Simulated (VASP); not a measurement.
Crystal: RbTlS.

```xyz
3
Lattice="5.0743 0.0000 0.0000 -2.5372 4.3945 0.0000 0.0000 0.0000 4.4169" Properties=species:S:1:pos:R:3 pbc="T T T"
Rb    0.0000    2.9297    0.0000
Tl    2.5372    1.4648    2.2085
S     0.0000    0.0000    2.2085
```

The cell was generated, and may not be a known phase.

| Item | Value |
| --- | --- |
| Program | VASP 6.6.1 |
| Task | relaxation of cell and atoms |
| Functional | PBE |
| Potentials or basis | VASP PAW PBE potentials, release 64 (Rb_sv, Tl_d, S) |
| Cutoff | 500 eV |
| k mesh | 3 × 3 × 3 |
| Occupations | gaussian, width 0.15 eV |
| Spin | no spin polarisation |

At the start: pressure 1.3 GPa; volume 32.83 Å³/atom.

**Question.** Where does the relaxation end?

**Answer.** Over 6 steps the energy falls by 17.6 meV/atom and the volume is 36.32 Å³/atom (+10.6 %); space group P-6m2 (No. 187, to 0.1 Å) before and after.

The path:
```csv
step,energy change (eV),largest force (eV/Å),pressure (GPa),volume (Å³)
1,0.0000,0.0000,1.35,98.49
2,-0.0267,0.0000,0.53,102.48
3,-0.0353,0.0000,-0.39,108.19
4,-0.0360,0.0000,-0.22,107.02
5,-0.0470,0.0000,-0.13,107.77
6,-0.0527,0.0000,0.03,108.97
```

Final structure:
```
CELL_PARAMETERS angstrom
5.11322 0.00000 0.00000
-2.55661 4.42818 0.00000
0.00000 0.00000 4.81257
ATOMIC_POSITIONS crystal
Rb 0.33333 0.66667 0.00000
Tl 0.66667 0.33333 0.50000
S 0.00000 0.00000 0.50000
```

Caveat: the k points lie up to 0.47 Å⁻¹ apart in the final cell.

The PBE cell relaxation behind this (3 atoms in its input) took 90 s of wall time on one MPI rank of Intel Xeon 8481C. The command was `mpirun -np 1 vasp_std > vasp.out`. The host was shared with other jobs, which can slow a run.
